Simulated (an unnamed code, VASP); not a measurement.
**Two plane-wave programs on MgSi6C6**

```
Mg Si C
1.0
     6.02635   -0.03616    0.33933
    -1.91229    4.76305   -0.05628
     0.51655    0.07924    7.19257
Mg Si C
1 6 6
Direct
  0.27313 0.30486 0.79066
  0.69367 0.09260 0.58702
  0.62542 0.07556 0.91633
  0.31365 0.94682 0.49590
  0.93164 0.40914 0.05891
  0.71489 0.71431 0.74675
  0.20280 0.08605 0.22792
  0.29256 0.97812 0.99530
  0.97003 0.36791 0.46045
  0.11913 0.72605 0.91679
  0.10853 0.58435 0.56210
  0.04720 0.73726 0.72555
  0.04066 0.31028 0.26632
```

Alike in both runs: functional PBE; k mesh 4 × 4 × 2; occupations gaussian, width 0.1 eV; no spin polarisation.

The unnamed code relaxed the structure, and its values are those at the end. VASP's run is a single point on that final structure, the one shown.

|  | VASP | unnamed code |
| --- | --- | --- |
| version | VASP 6.6.1 | unnamed code |
| potentials or method | VASP PAW PBE potentials, release 64 (Mg, Si, C) | scalar-relativistic, plane waves, PAW |
| plane-wave cutoff (eV) | 520 | 420 |
| valence electrons in the cell | 50 | 58 |

|  | VASP | unnamed code | unnamed code less VASP |
| --- | --- | --- | --- |
| gap on the k mesh at the Fermi level (eV) | none | none | - |
| pressure (GPa) | 0.0 | 0.0 | +0.02 |
| rms of the force components (eV/Å) | 0.014 | 0.009 | -0.0050 |

A gap of «none» marks a metal or a gap that the smearing closes. With one functional, cell and mesh, what is left measures potentials, basis and numerics. VASP's potentials hold 50 valence electrons a cell and the unnamed code's 58, so a difference there can come from the potentials and not from the codes.

The k mesh is coarse, so the values compare programs but aren't converged.

Time and hardware:

- unnamed code: 6.8 min of wall time on 1 thread of an Arm Neoverse V2, started by `dft run input.yaml --threads 1 --pin off --max-ram 2560MiB --backend cpu --events-out ev --progress --plain --runs-dir out`.

Each run was timed once on a shared host, so it is rough. The unnamed code's time covers its whole relaxation, of 32 steps. The unnamed code was a development build. These times show the scale of the cost.
